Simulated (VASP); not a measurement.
# IrO2 (P4_2/mnm) in VASP: further runs, part 2 of 2

VASP 6.6.1. Earlier steps stand in the parts before.

## Step 5: Single point, r2SCAN, collinear spin

The input, POSCAR:

```
IrO2
1.0
    4.5051000000      0.0000000000      0.0000000000
    0.0000000000      4.5051000000      0.0000000000
    0.0000000000      0.0000000000      3.1586000000
Ir O
2 4
Direct
    0.0000000000      0.0000000000      0.0000000000
    0.5000000000      0.5000000000      0.5000000000
    0.3077000000      0.3077000000      0.0000000000
    0.1923000000      0.8077000000      0.5000000000
    0.6923000000      0.6923000000      0.0000000000
    0.8077000000      0.1923000000      0.5000000000
```

The input, INCAR.step1:

```
PREC     = Accurate       # precision mode
ENCUT    = 660            # plane-wave cutoff, eV
ISMEAR   = -1             # smearing method
SIGMA    = 0.03           # smearing width, eV
LREAL    = F              # projectors in reciprocal space
LASPH    = T              # aspherical terms in the spheres
NELM     = 200            # most SCF steps
ISPIN    = 2              # spin polarisation
MAGMOM   = 0.2 0.2 0 0 0 0 # initial moments
LMAXMIX  = 4              # l up to which the mixer works
NBANDS   = 34             # bands
GGA      = PE             # functional
ALGO     = Normal         # electronic algorithm
EDIFF    = 1E-5           # SCF threshold, eV
LWAVE    = T              # write WAVECAR
LCHARG   = F              # write CHGCAR
GGA_COMPAT= F
```

The input, INCAR.step2:

```
PREC     = Accurate       # precision mode
ENCUT    = 660            # plane-wave cutoff, eV
EDIFF    = 1E-6           # SCF threshold, eV
ISMEAR   = -1             # smearing method
SIGMA    = 0.03           # smearing width, eV
LREAL    = F              # projectors in reciprocal space
LASPH    = T              # aspherical terms in the spheres
NELM     = 200            # most SCF steps
ALGO     = Normal         # electronic algorithm
ISIF     = 2              # what is computed and relaxed
LWAVE    = F              # write WAVECAR
LCHARG   = T              # write CHGCAR
ISPIN    = 2              # spin polarisation
MAGMOM   = 0.2 0.2 0 0 0 0 # initial moments
LORBIT   = 11             # projections on sites
LMAXMIX  = 4              # l up to which the mixer works
METAGGA  = R2SCAN         # meta-GGA
LMIXTAU  = T            
LELF     = T              # ELF
LVHAR    = T            
NBANDS   = 34             # bands
ISTART   = 1            
GGA_COMPAT= F
```

The input, KPOINTS:

```
regular mesh
0
Gamma
  5 5 6
```

Potentials or basis: VASP PAW PBE potentials, release 64 (Ir, O).

Started as:

```bash
$ cat potpaw_PBE.64/Ir/POTCAR potpaw_PBE.64/O/POTCAR > POTCAR
$ cp INCAR.step1 INCAR
$ mpirun -np 1 vasp_std > vasp.out
$ cp INCAR.step2 INCAR
$ mpirun -np 1 vasp_std > vasp.out
```

OUTCAR:

```text
PREC = Accurate
   ENCUT = 660
   EDIFF = 1E-6
   ISMEAR = -1
   LREAL = F
   LASPH = T
   NELM = 200
   ISIF = 2
   ISPIN = 2
   LORBIT = 11
   METAGGA = R2SCAN
   ISTART = 1

 ion  position               nearest neighbor table
   1  0.000  0.000  0.000-   3 1.96   5 1.96   4 2.00   6 2.00   4 2.00   6 2.00
   2  0.500  0.500  0.500-   4 1.96   6 1.96   5 2.00   3 2.00   3 2.00   5 2.00
   3  0.308  0.308  0.000-   1 1.96   2 2.00   2 2.00
   4  0.192  0.808  0.500-   2 1.96   1 2.00   1 2.00
   5  0.692  0.692  0.000-   1 1.96   2 2.00   2 2.00
   6  0.808  0.192  0.500-   2 1.96   1 2.00   1 2.00

  LATTYP: Found a simple tetragonal cell.
 ALAT       =     4.5051000000
 C/A-ratio  =     0.7011165124

  Lattice vectors:

 A1 = (   4.5051000000,   0.0000000000,   0.0000000000)
[... 1965 lines left out ...]
      0.00000      0.00000      0.00000         0.000000      0.000000      0.000000
      2.25255      2.25255      1.57930         0.000000      0.000000      0.000000
      1.38622      1.38622      0.00000         0.060451      0.060451     -0.000000
      0.86633      3.63877      1.57930        -0.060451      0.060451      0.000000
      3.11888      3.11888      0.00000        -0.060451     -0.060451      0.000000
      3.63877      0.86633      1.57930         0.060451     -0.060451      0.000000
 -----------------------------------------------------------------------------------
    total drift:                                0.000000     -0.000000     -0.000000

  FREE ENERGIE OF THE ION-ELECTRON SYSTEM (eV)
  ---------------------------------------------------
  free  energy   TOTEN  =      -134.1210566801 eV

  energy  without entropy=     -134.1085213983  energy(sigma->0) =     -134.11478904

 total charge

# of ion       s       p       d       tot
------------------------------------------
    1        0.616   0.835   6.826   8.277
    2        0.616   0.835   6.826   8.277
    3        1.558   3.481   0.000   5.039
    4        1.558   3.481   0.000   5.039
    5        1.558   3.481   0.000   5.039
    6        1.558   3.481   0.000   5.039
--------------------------------------------------
tot          7.463  15.593  13.653  36.709

 magnetization (x)

# of ion       s       p       d       tot
------------------------------------------
    1        0.000  -0.000   0.001   0.001
    2        0.000  -0.000   0.001   0.001
    3        0.000   0.000   0.000   0.000
    4        0.000   0.000   0.000   0.000
    5        0.000   0.000   0.000   0.000
    6        0.000   0.000   0.000   0.000
--------------------------------------------------
tot          0.000   0.001   0.001   0.002
```

It took 15 min on 1 thread of Oxide Virtual Turin-like, shared host; peak memory 0.29 GiB.

What came out:

```
Free energy                                           : -134.1211 eV
Pressure                                              : 2.1 GPa
Largest force                                         : 0.085 eV/Å
Band gap on the k mesh                                : zero (filled and empty bands overlap)
Net moment                                            : 0.00 μB per cell
Valence electrons inside the program's atomic spheres : Ir 8.28; O 5.04
```

Forces in eV/Å, atoms in the order of the input:
```
Ir   0.000  0.000  0.000
Ir   0.000  0.000  0.000
O    0.060  0.060  0.000
O   -0.060  0.060  0.000
O   -0.060 -0.060  0.000
O    0.060 -0.060  0.000
```

Levels at points of the mesh, in eV from the Fermi level:
Spin up:
| k point | band 18 | band 19 | band 20 | band 21 | band 22 | band 23 | band 24 | band 25 |
| --- | --- | --- | --- | --- | --- | --- | --- | --- |
| (0.00, 0.00, 0.00) | -2.50 | -2.45 | -2.42 | -2.31 | 0.98 | 1.23 | 4.49 | 4.49 |
| (0.00, 0.00, 0.50) | -2.03 | -0.74 | -0.74 | 0.22 | 0.22 | 2.62 | 2.62 | 3.09 |
Spin down:
```csv
k point,band 17,band 18,band 19,band 20,band 21,band 22,band 23,band 24,band 25,band 26
"(0.00, 0.00, 0.00)",-2.50,-2.50,-2.45,-2.42,-2.31,0.98,1.24,4.49,4.49,4.74
"(0.00, 0.00, 0.50)",-2.03,-2.03,-0.74,-0.74,0.22,0.22,2.62,2.62,3.09,3.09
```

Caveat: the PAW data sets were made with another functional, which shifts forces and pressure a little; spin-orbit coupling is left out, which moves the levels of the heavy elements.
